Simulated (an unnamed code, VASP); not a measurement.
Two plane-wave programs on Sr2ReHgO6

```
Re O Sr Hg
1.0
     0.00000    5.79471    0.00000
     5.79471    0.00000    0.00000
     2.89736    2.89736   -4.15778
Re O Sr Hg
1 6 2 1
Cartesian
  2.8974 2.8974 0.0000
  2.8974 2.8974 -2.0207
  5.7947 5.7947 -2.1371
  1.7002 1.2969 0.0000
  4.4979 1.7002 0.0000
  4.0945 4.4979 0.0000
  1.2969 4.0945 0.0000
  2.8974 5.7947 -2.0789
  5.7947 2.8974 -2.0789
  0.0000 0.0000 0.0000
```

Alike in both runs: task single point; functional r2SCAN; k mesh 6 × 6 × 6; no spin polarisation.

|  | VASP | unnamed code |
| --- | --- | --- |
| version | VASP 6.6.1 | unnamed code |
| potentials or method | VASP PAW PBE potentials, release 64 (Re, O, Sr_sv, Hg) | PAW plane waves |
| plane-wave cutoff (eV) | 880 | 500 |
| occupations | fermi-dirac, width 0.1 eV | fermi-dirac |
| valence electrons in the cell | 75 | 91 |

VASP gave:

| Item | Value |
| --- | --- |
| pressure (GPa) | -0.4 |
| rms of the force components (eV/Å) | 1.738 |

Task: What did the unnamed code give for the same quantities?

Result: Pressure (GPa): -2.5; rms of the force components (eV/Å): 1.789.

VASP's potentials were made for PBE, not for r2SCAN. Atom by atom the forces differ by 0.056 eV/Å (rms over components). VASP's potentials hold 75 valence electrons a cell and the unnamed code's 91, so a difference there can come from the potentials and not from the codes.

Neither program's run includes spin-orbit coupling.
